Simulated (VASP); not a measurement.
# TiAsS3 (Pmmm) in VASP: single point with PBE

Aim: the single point of TiAsS3 with PBE.

Program: VASP 6.6.1. These are calculated values, not measurements. Logs are shortened: lines on timing, memory, paths and dates and some standing lists are left out, and cuts for length are marked.

### 1 The cell of the first run

It takes space group Pmmm (No. 47, orthorhombic). The conventional cell has a = 4.588 Å, b = 4.706 Å, c = 4.878 Å, α = 90.00°, β = 90.00°, γ = 90.00°. Within 3.0 Å of Ti (site symmetry mmm) lie 6 S at 2.29 to 2.44 Å. Within 4.3 Å of As (site symmetry mmm) lie 12 S at 3.29 to 3.39 Å and 8 Ti at 4.09 Å. Within 3.0 Å of S (site symmetry mmm) lie 2 Ti at 2.29 Å. Within 3.4 Å of S (site symmetry mmm) lie 2 Ti at 2.44 Å and 4 As at 3.29 Å and 8 S at 3.35 to 3.39 Å. Within 3.1 Å of S (site symmetry mmm) lie 2 Ti at 2.35 Å.

The cell was generated, and may not be a known phase.

### 2 Single point, PBE, collinear spin

Contents of INCAR:

```
SYSTEM = TiAsS3
PREC = Accurate
ENCUT = 500
EDIFF = 1E-6
ISMEAR = 0
SIGMA = 0.15
LREAL = .FALSE.
LASPH = .TRUE.
NELM = 200
ALGO = Normal
ISIF = 2
LWAVE = .FALSE.
LCHARG = .FALSE.
ISPIN = 2
MAGMOM = 1 0 0 0 0
LORBIT = 11
LMAXMIX = 4
GGA = PE
NBANDS = 30
GGA_COMPAT = .FALSE.
```

Contents of KPOINTS:

```
regular mesh
0
G
  3 3 3
  0 0 0
```

Contents of POSCAR:

```
TiAsS3
1.0
    4.5880036245      0.0000000000      0.0000000000
    0.0000000000      4.7063278589      0.0000000000
    0.0000000000      0.0000000000      4.8783319103
Ti As S
1 1 3
Direct
    0.5000000000      0.5000000000      0.5000000000
    0.0000000000      0.0000000000      0.0000000000
    0.0000000000      0.5000000000      0.5000000000
    0.5000000000      0.5000000000      0.0000000000
    0.5000000000      0.0000000000      0.5000000000
```

Potentials or basis: VASP PAW PBE potentials, release 64 (Ti_sv, As, S).

Launch:

```sh
$ cat potpaw_PBE.64/Ti_sv/POTCAR potpaw_PBE.64/As/POTCAR potpaw_PBE.64/S/POTCAR > POTCAR
$ mpirun -np 1 vasp_std > vasp.out
```

OUTCAR:

```text
SYSTEM = TiAsS3
   PREC = Accurate
   ENCUT = 500
   EDIFF = 1E-6
   ISMEAR = 0
   LREAL = .FALSE.
   LASPH = .TRUE.
   NELM = 200
   ISIF = 2
   ISPIN = 2
   LORBIT = 11
   GGA = PE

 ion  position               nearest neighbor table
   1  0.500  0.500  0.500-   3 2.29   3 2.29   5 2.35   5 2.35   4 2.44   4 2.44
   2  0.000  0.000  0.000-
   3  0.000  0.500  0.500-   1 2.29   1 2.29
   4  0.500  0.500  0.000-   1 2.44   1 2.44
   5  0.500  0.000  0.500-   1 2.35   1 2.35

  LATTYP: Found a simple orthorhombic cell.
 ALAT       =     4.5880036245
 B/A-ratio  =     1.0257899174
 C/A-ratio  =     1.0632798728

  Lattice vectors:

 A1 = (   4.5880036245,   0.0000000000,   0.0000000000)
 A2 = (   0.0000000000,   4.7063278589,   0.0000000000)
 A3 = (   0.0000000000,   0.0000000000,   4.8783319103)

Analysis of symmetry for initial positions (statically):
=====================================================================
 Subroutine PRICEL returns:
 Original cell was already a primitive cell.

 Routine SETGRP: Setting up the symmetry group for a
 simple orthorhombic supercell.

 Subroutine GETGRP returns: Found  8 space group operations
 (whereof  8 operations were pure point group operations)
 out of a pool of  8 trial point group operations.

The static configuration has the point symmetry D_2h.

Analysis of symmetry for dynamics (positions and initial velocities):
=====================================================================
 Subroutine PRICEL returns:
 Original cell was already a primitive cell.

 Routine SETGRP: Setting up the symmetry group for a
 simple orthorhombic supercell.

 Subroutine GETGRP returns: Found  8 space group operations
 (whereof  8 operations were pure point group operations)
 out of a pool of  8 trial point group operations.

The dynamic configuration has the point symmetry D_2h.

Analysis of structural, dynamic, and magnetic symmetry:
=====================================================================
 Subroutine PRICEL returns:
 Original cell was already a primitive cell.

 Routine SETGRP: Setting up the symmetry group for a
 simple orthorhombic supercell.

 Subroutine GETGRP returns: Found  8 space group operations
 (whereof  8 operations were pure point group operations)
 out of a pool of  8 trial point group operations.

The overall configuration has the point symmetry D_2h.

 Subroutine INISYM returns: Found  8 space group operations
 (whereof  8 operations are pure point group operations),
 and found     1 'primitive' translations

----------------------------------------------------------------------------------------

                                     Primitive cell

  volume of cell :     105.3361

  direct lattice vectors                    reciprocal lattice vectors
     4.588003624  0.000000000  0.000000000     0.217959723  0.000000000  0.000000000
     0.000000000  4.706327859  0.000000000     0.000000000  0.212479885  0.000000000
     0.000000000  0.000000000  4.878331910     0.000000000  0.000000000  0.204988102

  length of vectors
     4.588003624  4.706327859  4.878331910     0.217959723  0.212479885  0.204988102

  position of ions in fractional coordinates (direct lattice)
     0.500000000  0.500000000  0.500000000
     0.000000000  0.000000000  0.000000000
     0.000000000  0.500000000  0.500000000
     0.500000000  0.500000000  0.000000000
     0.500000000  0.000000000  0.500000000

  ion indices of the primitive-cell ions
   primitive index   ion index
                 1           1
                 2           2
                 3           3
                 4           4
                 5           5

----------------------------------------------------------------------------------------

 KPOINTS: regular mesh

Automatic generation of k-mesh.
 Grid dimensions read from file:
 generate k-points for:    3    3    3

 Generating k-lattice:

  Cartesian coordinates                     Fractional coordinates (reciprocal lattice)
     0.072653241  0.000000000  0.000000000     0.333333333  0.000000000  0.000000000
     0.000000000  0.070826628  0.000000000     0.000000000  0.333333333  0.000000000
     0.000000000  0.000000000  0.068329367     0.000000000  0.000000000  0.333333333

  Length of vectors
     0.072653241  0.070826628  0.068329367

  Shift w.r.t. Gamma in fractional coordinates (k-lattice)
     0.000000000  0.000000000  0.000000000

 Subroutine IBZKPT returns following result:
 ===========================================

 Found      8 irreducible k-points:

 Following reciprocal coordinates:
            Coordinates               Weight
  0.000000  0.000000  0.000000      1.000000
  0.333333  0.000000  0.000000      2.000000
  0.000000  0.333333  0.000000      2.000000
  0.333333  0.333333  0.000000      4.000000
  0.000000  0.000000  0.333333      2.000000
  0.333333  0.000000  0.333333      4.000000
  0.000000  0.333333  0.333333      4.000000
  0.333333  0.333333  0.333333      8.000000
   k-points           NKPTS =      8   k-points in BZ     NKDIM =      8   number of bands    NBANDS=     30
   number of dos      NEDOS =    301   number of ions     NIONS =      5
   total plane-waves  NPLWV =  46656
   dimension x,y,z NGX =    36 NGY =   36 NGZ =   36
   dimension x,y,z NGXF=    72 NGYF=   72 NGZF=   72
   ions per type =               1   1   3
   NGX,Y,Z   is equivalent  to a cutoff of  13.04, 12.72, 12.27 a.u.
   NGXF,Y,Z  is equivalent  to a cutoff of  26.09, 25.43, 24.54 a.u.
 SYSTEM =  TiAsS3
   PREC   = accura    normal or accurate (medium, high low for compatibility)
   ISTART =      0    job   : 0-new  1-cont  2-samecut
   ICHARG =      2    charge: 1-file 2-atom 10-const
   ISPIN  =      2    spin polarized calculation?
   LNONCOLLINEAR =      F non collinear calculations
   LSORBIT =      F    spin-orbit coupling
   LASPH  =      T    aspherical Exc in radial PAW
   ENCUT  =  500.0 eV  36.75 Ry    6.06 a.u.   8.36  8.58  8.89*2*pi/ulx,y,z
   NELM   =    200;   NELMIN=  2; NELMDL= -5     # of ELM steps
   EDIFF  = 0.1E-05   stopping-criterion for ELM
   LREAL  =      F    real-space projection
   EDIFFG = 0.1E-04   stopping-criterion for IOM
   NSW    =      0    number of steps for IOM
   IBRION =     -1    ionic relax: 0-MD 1-quasi-New 2-CG
   NFREE  =      0    steps in history (QN), initial steepest desc. (CG)
   ISIF   =      2    stress and relaxation
   ISYM   =      2    0-nonsym 1-usesym 2-fastsym
   POTIM  = 0.5000    time-step for ionic-motion
   TEBEG  =    0.0;   TEEND  =   0.0 temperature during run
   PSTRESS=    0.0 pullay stress
   NELECT =      35.0000    total number of electrons
   NUPDOWN=      -1.0000    fix difference up-down
   EMIN   =  10.00;   EMAX   =-10.00  energy-range for DOS
   EFERMI =   0.00;   METHOD = LEGACY
   ISMEAR =     0;   SIGMA  =   0.15  broadening in eV -4-tet -1-fermi 0-gaus
   EFERMI_NEDOS =   21; number of points for ismear=-14 and -15
   IALGO  =     38    algorithm
   IMIX   =      4    mixing-type and parameters
     AMIX     =   0.40;   BMIX     =  1.00
     AMIX_MAG =   1.60;   BMIX_MAG =  1.00
  volume/ion in A,a.u.               =      21.07       142.17
  Fermi-wavevector in a.u.,A,eV,Ry     =   1.133892  2.142745 17.493166  1.285711
  Thomas-Fermi vector in A             =   2.270595
   LORBIT       =     11    0 simple, 1 ext, 2 COOP (PROOUT), +10 PAW based schemes
   GGA     = PE    functional components
   LHFCALC =     F    Hartree Fock is set to
   AEXX    =    0.0000 exact exchange contribution
   IVDW    =     0    specifies the selected vdW correction
   LEPSILON=     F    determine dielectric tensor
   LRPA    =     F    only Hartree local field effects (RPA)
 spin polarized calculation
 Gauss-broadening in eV      SIGMA  =   0.15
  energy-cutoff  :      500.00
  volume of cell :      105.34
 maximum number of plane-waves:      2687
 NGX is ok and might be reduce to    36
   NGX = 17   NGY = 17   NGZ = 17

 number of electron      35.0000003 magnetization       0.0097271

 number of electron      35.0000003 magnetization      -0.0109065

 Free energy of the ion-electron system (eV)
  ---------------------------------------------------
  ext. energy  EPLUGINS =         0.00000000
  ---------------------------------------------------
  free energy    TOTEN  =       -24.83838590 eV

  energy without entropy =      -24.72533207  energy(sigma->0) =      -24.78185899

 E-fermi :   4.4363     XC(G=0):  -9.8336

 val. band max:        4.4346171020   @ k =   0.0000   0.3333   0.3333
 cond. band min:       4.4726948401   @ k =   0.0000   0.0000   0.0000
 fundamental gap:      0.0380777381
 Fermi energy:         4.4362829253

 spin component 1

 k-point     1 :       0.0000    0.0000    0.0000
  band No.  band energies     occupation
      1     -53.0661      1.00000
      2     -29.3298      1.00000
      3     -29.3224      1.00000
      4     -29.3179      1.00000
      5      -9.1298      1.00000
      6      -7.2331      1.00000
[... 21 lines left out ...]
     28      10.6974      0.00000
     29      11.9759      0.00000

 k-point     2 :       0.3333    0.0000    0.0000
  band No.  band energies     occupation
      1     -53.0659      1.00000
      2     -29.3296      1.00000
      3     -29.3258      1.00000
      4     -29.3222      1.00000
      5      -8.6331      1.00000
      6      -7.4593      1.00000
[... 21 lines left out ...]
     28      12.1988      0.00000
     29      13.1868      0.00000

 k-point     3 :       0.0000    0.3333    0.0000
  band No.  band energies     occupation
      1     -53.0659      1.00000
      2     -29.3297      1.00000
      3     -29.3279      1.00000
      4     -29.3178      1.00000
      5      -8.6770      1.00000
      6      -7.5191      1.00000
[... 125 lines left out ...]
      4     -29.3177      1.00000
      5      -8.3220      1.00000
      6      -7.4193      1.00000
[... 21 lines left out ...]
     28      13.2239      0.00000
     29      13.8351      0.00000

 k-point     8 :       0.3333    0.3333    0.3333
  band No.  band energies     occupation
      1     -53.0657      1.00000
      2     -29.3327      1.00000
      3     -29.3276      1.00000
      4     -29.3256      1.00000
      5      -7.8942      1.00000
      6      -7.3509      1.00000
[... 21 lines left out ...]
     28      12.5010      0.00000
     29      12.7963      0.00000
 Fermi energy:         4.4362829253

 spin component 2

 k-point     1 :       0.0000    0.0000    0.0000
  band No.  band energies     occupation
      1     -53.0636      1.00000
      2     -29.3279      1.00000
      3     -29.3196      1.00000
      4     -29.3150      1.00000
      5      -9.1333      1.00000
      6      -7.2366      1.00000
[... 21 lines left out ...]
     28      10.6972      0.00000
     29      11.9752      0.00000

 k-point     2 :       0.3333    0.0000    0.0000
  band No.  band energies     occupation
      1     -53.0634      1.00000
      2     -29.3277      1.00000
      3     -29.3230      1.00000
      4     -29.3195      1.00000
      5      -8.6366      1.00000
      6      -7.4643      1.00000
[... 21 lines left out ...]
     28      12.1976      0.00000
     29      13.1860      0.00000

 k-point     3 :       0.0000    0.3333    0.0000
  band No.  band energies     occupation
      1     -53.0635      1.00000
      2     -29.3278      1.00000
      3     -29.3251      1.00000
      4     -29.3149      1.00000
      5      -8.6805      1.00000
      6      -7.5239      1.00000
[... 125 lines left out ...]
      4     -29.3148      1.00000
      5      -8.3262      1.00000
      6      -7.4224      1.00000
[... 21 lines left out ...]
     28      13.2229      0.00000
     29      13.8338      0.00000

 k-point     8 :       0.3333    0.3333    0.3333
  band No.  band energies     occupation
      1     -53.0632      1.00000
      2     -29.3308      1.00000
      3     -29.3249      1.00000
      4     -29.3228      1.00000
      5      -7.8983      1.00000
      6      -7.3560      1.00000
[... 21 lines left out ...]
     28      12.4997      0.00000
     29      12.7950      0.00000
 [bands above 29 left out]

------------------------ aborting loop because EDIFF is reached ----------------------------------------

  FORCE on cell =-STRESS in cart. coord.  units (eV):
  Direction    XX          YY          ZZ          XY          YZ          ZX
  --------------------------------------------------------------------------------------
  -------------------------------------------------------------------------------------
  Total        0.1249125     -0.2899855     -0.9433478      0.0000000      0.0000000      0.0000000
  in kB        1.8999371     -4.4107217    -14.3484558      0.0000000      0.0000000      0.0000000
  external PRESSURE =      -5.6197468 kB  Pullay stress =       0.0000000 kB

 VOLUME and BASIS-vectors are now :
 -----------------------------------------------------------------------------
  energy-cutoff  :      500.00
  volume of cell :      105.34
      direct lattice vectors                 reciprocal lattice vectors
     4.588003624  0.000000000  0.000000000     0.217959723  0.000000000  0.000000000
     0.000000000  4.706327859  0.000000000     0.000000000  0.212479885  0.000000000
     0.000000000  0.000000000  4.878331910     0.000000000  0.000000000  0.204988102

 POSITION                                       TOTAL-FORCE (eV/Angst)
 -----------------------------------------------------------------------------------
      2.29400      2.35316      2.43917         0.000000      0.000000      0.000000
      0.00000      0.00000      0.00000         0.000000      0.000000      0.000000
      0.00000      2.35316      2.43917         0.000000      0.000000      0.000000
      2.29400      2.35316      0.00000         0.000000      0.000000      0.000000
      2.29400      0.00000      2.43917         0.000000      0.000000      0.000000
 -----------------------------------------------------------------------------------
    total drift:                                0.000000      0.000000      0.000000

  FREE ENERGIE OF THE ION-ELECTRON SYSTEM (eV)
  ---------------------------------------------------
  free  energy   TOTEN  =       -24.8383859034 eV

  energy  without entropy=      -24.7253320742  energy(sigma->0) =      -24.78185899

 total charge

# of ion       s       p       d       tot
------------------------------------------
    1        2.191   6.214   1.844  10.249
    2        1.371   1.018   0.015   2.403
    3        1.361   2.370   0.000   3.731
    4        1.361   2.303   0.000   3.664
    5        1.360   2.338   0.000   3.699
--------------------------------------------------
tot          7.644  14.243   1.859  23.746

 magnetization (x)

# of ion       s       p       d       tot
------------------------------------------
    1        0.000   0.000   0.003   0.003
    2       -0.000  -0.000  -0.000  -0.000
    3       -0.000  -0.004   0.000  -0.004
    4       -0.000  -0.001   0.000  -0.001
    5       -0.000  -0.004   0.000  -0.004
--------------------------------------------------
tot         -0.000  -0.010   0.003  -0.008
```

Wall time 63 s (1 thread of Intel Xeon 8481C, shared host); peak memory 0.25 GiB.

What came out:

* Free energy: -24.8384 eV
* Pressure: -0.6 GPa
* Net moment: -0.01 μB per cell
* Valence electrons inside the program's atomic spheres: Ti 10.25; As 2.40; S 3.73, 3.66, 3.70

Levels at points of the mesh, in eV from the Fermi level:
Spin up:
```csv
k point,band 15,band 16,band 17,band 18,band 19,band 20
"(0.00, 0.00, 0.00)",-0.85,-0.80,-0.72,0.04,0.09,0.12
```
Spin down:
```csv
k point,band 14,band 15,band 16,band 17,band 18,band 19,band 20,band 21
"(0.00, 0.00, 0.00)",-1.09,-0.85,-0.81,-0.72,0.04,0.09,0.12,1.40
```

Caveat: the k points lie up to 0.46 Å⁻¹ apart.
